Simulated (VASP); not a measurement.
Crystal: Mo.

```
Mo
1.0
    -1.56586    1.56586    1.56586
     1.56586   -1.56586    1.56586
     1.56586    1.56586   -1.56586
Mo
1
Direct
  0.00000 0.00000 0.00000
```

Base run:

- Program: VASP 6.6.1
- Functional: PBEsol
- Potentials or basis: VASP PAW PBE potentials, release 64 (Mo_sv)
- Cutoff: 500 eV
- k mesh: 14 × 14 × 14
- Occupations: fermi-dirac, width 0.1 eV
- Spin: no spin polarisation

Its results: band gap on the k mesh zero (bands 7 and 8 overlap by 5.51 eV); pressure 0.5 GPa.

Question: The run is repeated on the same cell with these changes: k mesh from 14 × 14 × 14 to 23 × 23 × 23. What comes out?

Answer: Band gap on the k mesh zero (bands 7 and 8 overlap by 5.38 eV); pressure 0.1 GPa.

Caveats: the PAW data sets were made with another functional, which shifts forces and pressure a little.

Time and hardware: of two timed runs behind this (PBEsol single point), the shorter took 12 s of wall time and the longer 36 s, on one MPI rank of Intel Xeon 8481C. The hosts were shared with other jobs, which can slow a run.
